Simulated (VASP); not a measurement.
# BiTe3 (P-6m2) in VASP: single point with PBE

Aim: the single point of BiTe3 with PBE.

All numbers are computed with VASP 6.6.1; they aren't measurements. Logs are shortened: lines on timing, memory, paths and dates and some standing lists are left out, and cuts for length are marked.

## 1. The cell of the first run

It takes space group P-6m2 (No. 187, hexagonal). Conventional cell: a = 4.152 Å, b = 4.152 Å, c = 8.809 Å, α = 90.00°, β = 90.00°, γ = 120.00°. Within 4.2 Å of Bi (site symmetry -6m2) lie 6 Te at 3.22 Å and 6 Bi at 4.15 Å. Within 4.5 Å of Te (site symmetry -6m2) lie 12 Te at 3.29 to 4.15 Å and 2 Bi at 4.40 Å. Within 4.6 Å of Te (site symmetry 3m) lie 3 Bi at 3.22 Å and 11 Te at 3.29 to 4.50 Å.

The cell was generated, and may not be a known phase.

## 2. Single point, PBE

Input file INCAR:

```
SYSTEM = BiTe3
ALGO = Normal ; EDIFF = 1E-6
ENCUT = 500 ; GGA = PE
GGA_COMPAT = .FALSE. ; ISIF = 2
ISMEAR = 0 ; LASPH = .TRUE.
LCHARG = .FALSE. ; LREAL = .FALSE.
LWAVE = .FALSE. ; NBANDS = 24
NELM = 120 ; PREC = Accurate
SIGMA = 0.2
```

Input file KPOINTS:

```
k-points
0
G
  7 7 2
  0 0 0
```

Input file POSCAR:

```
BiTe3
1.0
    4.1524743476      0.0000000035      0.0000000000
   -2.0762371768      3.5961482718      0.0000000000
    0.0000000000      0.0000000000      8.8090621379
Bi Te
1 3
Direct
    0.0000000000      0.0000000000      0.5000000000
    0.0000000000      0.0000000000      0.0000000000
    0.3333333333      0.6666666667      0.7443059114
    0.3333333333      0.6666666667      0.2556940886
```

Potentials or basis: VASP PAW PBE potentials, release 64 (Bi_d, Te).

Command:

```sh
cat potpaw_PBE.64/Bi_d/POTCAR potpaw_PBE.64/Te/POTCAR > POTCAR
mpirun -np 1 vasp_std > vasp.out
```

OUTCAR:

```text
SYSTEM = BiTe3
   EDIFF = 1E-6
   ENCUT = 500
   GGA = PE
   ISIF = 2
   ISMEAR = 0
   LASPH = .TRUE.
   LREAL = .FALSE.
   NELM = 120
   PREC = Accurate

 ion  position               nearest neighbor table
   1  0.000  0.000  0.500-   3 3.22   4 3.22   3 3.22   4 3.22   3 3.22   4 3.22
   2  0.000  0.000  0.000-   3 3.29   4 3.29   3 3.29   4 3.29   3 3.29   4 3.29
   3  0.333  0.667  0.744-   1 3.22   1 3.22   1 3.22   2 3.29   2 3.29   2 3.29
   4  0.333  0.667  0.256-   1 3.22   1 3.22   1 3.22   2 3.29   2 3.29   2 3.29

  LATTYP: Found a hexagonal cell.
 ALAT       =     4.1524743476
 C/A-ratio  =     2.1214007362

  Lattice vectors:

 A1 = (   4.1524743476,   0.0000000035,   0.0000000000)
 A2 = (  -2.0762371768,   3.5961482718,   0.0000000000)
 A3 = (   0.0000000000,   0.0000000000,   8.8090621379)

Analysis of symmetry for initial positions (statically):
=====================================================================
 Subroutine PRICEL returns:
 Original cell was already a primitive cell.

 Routine SETGRP: Setting up the symmetry group for a
 hexagonal supercell.

 Subroutine GETGRP returns: Found 12 space group operations
 (whereof 12 operations were pure point group operations)
 out of a pool of 24 trial point group operations.

The static configuration has the point symmetry D_3h.

Analysis of symmetry for dynamics (positions and initial velocities):
=====================================================================
 Subroutine PRICEL returns:
 Original cell was already a primitive cell.

 Routine SETGRP: Setting up the symmetry group for a
 hexagonal supercell.

 Subroutine GETGRP returns: Found 12 space group operations
 (whereof 12 operations were pure point group operations)
 out of a pool of 24 trial point group operations.

The dynamic configuration has the point symmetry D_3h.

 Subroutine INISYM returns: Found 12 space group operations
 (whereof 12 operations are pure point group operations),
 and found     1 'primitive' translations

----------------------------------------------------------------------------------------

                                     Primitive cell

  volume of cell :     131.5450

  direct lattice vectors                    reciprocal lattice vectors
     4.152474348  0.000000003  0.000000000     0.240820271  0.139037649  0.000000000
    -2.076237177  3.596148272  0.000000000    -0.000000000  0.278075297  0.000000000
     0.000000000  0.000000000  8.809062138     0.000000000  0.000000000  0.113519463

  length of vectors
     4.152474348  4.152474348  8.809062138     0.278075297  0.278075297  0.113519463

  position of ions in fractional coordinates (direct lattice)
     0.000000000  0.000000000  0.500000000
     0.000000000  0.000000000  0.000000000
     0.333333333  0.666666667  0.744305911
     0.333333333  0.666666667  0.255694089

  ion indices of the primitive-cell ions
   primitive index   ion index
                 1           1
                 2           2
                 3           3
                 4           4

----------------------------------------------------------------------------------------

 KPOINTS: k-points

Automatic generation of k-mesh.
 Grid dimensions read from file:
 generate k-points for:    7    7    2

 Generating k-lattice:

  Cartesian coordinates                     Fractional coordinates (reciprocal lattice)
     0.034402896  0.019862521  0.000000000     0.142857143 -0.000000000  0.000000000
    -0.000000000  0.039725042  0.000000000     0.000000000  0.142857143  0.000000000
     0.000000000  0.000000000  0.056759731     0.000000000  0.000000000  0.500000000

  Length of vectors
     0.039725042  0.039725042  0.056759731

  Shift w.r.t. Gamma in fractional coordinates (k-lattice)
     0.000000000  0.000000000  0.000000000

 Subroutine IBZKPT returns following result:
 ===========================================

 Found     16 irreducible k-points:

 Following reciprocal coordinates:
            Coordinates               Weight
  0.000000  0.000000  0.000000      1.000000
  0.142857  0.000000  0.000000      6.000000
  0.285714 -0.000000  0.000000      6.000000
  0.428571  0.000000  0.000000      6.000000
  0.142857  0.142857  0.000000      6.000000
  0.285714  0.142857  0.000000     12.000000
[... 8 lines left out ...]
  0.428571  0.142857  0.500000      6.000000
  0.285714  0.285714  0.500000      6.000000
   k-points           NKPTS =     16   k-points in BZ     NKDIM =     16   number of bands    NBANDS=     24
   number of dos      NEDOS =    301   number of ions     NIONS =      4
   total plane-waves  NPLWV =  57600
   dimension x,y,z NGX =    30 NGY =   30 NGZ =   64
   dimension x,y,z NGXF=    60 NGYF=   60 NGZF=  128
   ions per type =               1   3
   NGX,Y,Z   is equivalent  to a cutoff of  12.01, 12.01, 12.08 a.u.
   NGXF,Y,Z  is equivalent  to a cutoff of  24.02, 24.02, 24.16 a.u.
 SYSTEM =  BiTe3
   PREC   = accura    normal or accurate (medium, high low for compatibility)
   ISTART =      0    job   : 0-new  1-cont  2-samecut
   ICHARG =      2    charge: 1-file 2-atom 10-const
   ISPIN  =      1    spin polarized calculation?
   LNONCOLLINEAR =      F non collinear calculations
   LSORBIT =      F    spin-orbit coupling
   LASPH  =      T    aspherical Exc in radial PAW
   ENCUT  =  500.0 eV  36.75 Ry    6.06 a.u.   7.57  7.57 16.06*2*pi/ulx,y,z
   NELM   =    120;   NELMIN=  2; NELMDL= -5     # of ELM steps
   EDIFF  = 0.1E-05   stopping-criterion for ELM
   LREAL  =      F    real-space projection
   EDIFFG = 0.1E-04   stopping-criterion for IOM
   NSW    =      0    number of steps for IOM
   IBRION =     -1    ionic relax: 0-MD 1-quasi-New 2-CG
   NFREE  =      0    steps in history (QN), initial steepest desc. (CG)
   ISIF   =      2    stress and relaxation
   ISYM   =      2    0-nonsym 1-usesym 2-fastsym
   POTIM  = 0.5000    time-step for ionic-motion
   TEBEG  =    0.0;   TEEND  =   0.0 temperature during run
   PSTRESS=    0.0 pullay stress
   NELECT =      33.0000    total number of electrons
   NUPDOWN=      -1.0000    fix difference up-down
   EMIN   =  10.00;   EMAX   =-10.00  energy-range for DOS
   EFERMI =   0.00;   METHOD = LEGACY
   ISMEAR =     0;   SIGMA  =   0.20  broadening in eV -4-tet -1-fermi 0-gaus
   EFERMI_NEDOS =   21; number of points for ismear=-14 and -15
   IALGO  =     38    algorithm
   IMIX   =      4    mixing-type and parameters
     AMIX     =   0.40;   BMIX     =  1.00
     AMIX_MAG =   1.60;   BMIX_MAG =  1.00
  volume/ion in A,a.u.               =      32.89       221.93
  Fermi-wavevector in a.u.,A,eV,Ry     =   1.032495  1.951133 14.504443  1.066046
  Thomas-Fermi vector in A             =   2.166696
   LORBIT       =      0    0 simple, 1 ext, 2 COOP (PROOUT), +10 PAW based schemes
   GGA     = PE    functional components
   LHFCALC =     F    Hartree Fock is set to
   AEXX    =    0.0000 exact exchange contribution
   IVDW    =     0    specifies the selected vdW correction
   LEPSILON=     F    determine dielectric tensor
   LRPA    =     F    only Hartree local field effects (RPA)
 non-spin polarized calculation
 Gauss-broadening in eV      SIGMA  =   0.20
  energy-cutoff  :      500.00
  volume of cell :      131.54
 maximum number of plane-waves:      3366
 NGX is ok and might be reduce to    30

 number of electron      33.0000003 magnetization

 Free energy of the ion-electron system (eV)
  ---------------------------------------------------
  ext. energy  EPLUGINS =         0.00000000
  ---------------------------------------------------
  free energy    TOTEN  =       -12.78510946 eV

  energy without entropy =      -12.70881378  energy(sigma->0) =      -12.74696162

 E-fermi :   6.4353     XC(G=0):  -9.4540

 val. band max:        6.3805616509   @ k =   0.4286   0.1429   0.5000
 cond. band min:       6.4372940799   @ k =   0.2857  -0.0000   0.0000
 fundamental gap:      0.0567324291
 Fermi energy:         6.4352549345

 k-point     1 :       0.0000    0.0000    0.0000
  band No.  band energies     occupation
      1     -16.6631      2.00000
      2     -16.6631      2.00000
      3     -16.6539      2.00000
      4     -16.6440      2.00000
      5     -16.6440      2.00000
      6      -6.9237      2.00000
[... 16 lines left out ...]
     23      12.0652      0.00000
     24      12.9819      0.00000

 k-point     2 :       0.1429    0.0000    0.0000
  band No.  band energies     occupation
      1     -16.6638      2.00000
      2     -16.6585      2.00000
      3     -16.6512      2.00000
      4     -16.6469      2.00000
      5     -16.6446      2.00000
      6      -6.7367      2.00000
[... 16 lines left out ...]
     23      12.3476      0.00000
     24      12.4448      0.00000

 k-point     3 :       0.2857   -0.0000    0.0000
  band No.  band energies     occupation
      1     -16.6663      2.00000
      2     -16.6532      2.00000
      3     -16.6481      2.00000
      4     -16.6460      2.00000
      5     -16.6442      2.00000
      6      -6.2048      2.00000
[... 16 lines left out ...]
     23      12.8261      0.00000
     24      13.0028      0.00000
[... 298 lines left out ...]
 k-point    15 :       0.4286    0.1429    0.5000
  band No.  band energies     occupation
      1     -16.6642      2.00000
      2     -16.6583      2.00000
      3     -16.6488      2.00000
      4     -16.6411      2.00000
      5     -16.6380      2.00000
      6      -4.9495      2.00000
[... 16 lines left out ...]
     23      11.8282      0.00000
     24      13.2331      0.00000

 k-point    16 :       0.2857    0.2857    0.5000
  band No.  band energies     occupation
      1     -16.6568      2.00000
      2     -16.6559      2.00000
      3     -16.6510      2.00000
      4     -16.6474      2.00000
      5     -16.6385      2.00000
      6      -4.8080      2.00000
[... 16 lines left out ...]
     23      13.0231      0.00000
     24      13.4573      0.00000

------------------------ aborting loop because EDIFF is reached ----------------------------------------

  FORCE on cell =-STRESS in cart. coord.  units (eV):
  Direction    XX          YY          ZZ          XY          YZ          ZX
  --------------------------------------------------------------------------------------
  -------------------------------------------------------------------------------------
  Total        0.1527035      0.1527035     -0.0998708      0.0000000      0.0000000      0.0000000
  in kB        1.8598820      1.8598820     -1.2163952      0.0000000      0.0000000      0.0000000
  external PRESSURE =       0.8344563 kB  Pullay stress =       0.0000000 kB

 VOLUME and BASIS-vectors are now :
 -----------------------------------------------------------------------------
  energy-cutoff  :      500.00
  volume of cell :      131.54
      direct lattice vectors                 reciprocal lattice vectors
     4.152474348  0.000000003  0.000000000     0.240820271  0.139037649  0.000000000
    -2.076237177  3.596148272  0.000000000    -0.000000000  0.278075297  0.000000000
     0.000000000  0.000000000  8.809062138     0.000000000  0.000000000  0.113519463

 POSITION                                       TOTAL-FORCE (eV/Angst)
 -----------------------------------------------------------------------------------
      0.00000      0.00000      4.40453         0.000000      0.000000      0.000000
      0.00000      0.00000      0.00000         0.000000     -0.000000      0.000000
     -0.00000      2.39743      6.55664        -0.000000      0.000000     -0.015177
     -0.00000      2.39743      2.25243         0.000000     -0.000000      0.015177
 -----------------------------------------------------------------------------------
    total drift:                                0.000000     -0.000000      0.000000

  FREE ENERGIE OF THE ION-ELECTRON SYSTEM (eV)
  ---------------------------------------------------
  free  energy   TOTEN  =       -12.7851094596 eV

  energy  without entropy=      -12.7088137828  energy(sigma->0) =      -12.74696162
```

Wall time 83 s (1 thread of Intel Xeon 8481C, shared host); peak memory 0.25 GiB.

What came out:

- Free energy: -12.7851 eV
- Pressure: 0.1 GPa
- Largest force: 0.015 eV/Å
- Band gap on the k mesh: zero (an odd number of electrons rules out a gap without spin polarisation)

Forces on the atoms (eV/Å):
```
Bi   0.000  0.000  0.000
Te   0.000  0.000  0.000
Te   0.000  0.000 -0.015
Te   0.000  0.000  0.015
```

Caveat: spin-orbit coupling is left out, which moves the levels of the heavy elements; an odd number of electrons without spin polarisation forces a metal; a magnetic or distorted state may lie lower.

The gap in the log of VASP goes by the Fermi energy; the results here count the filled bands.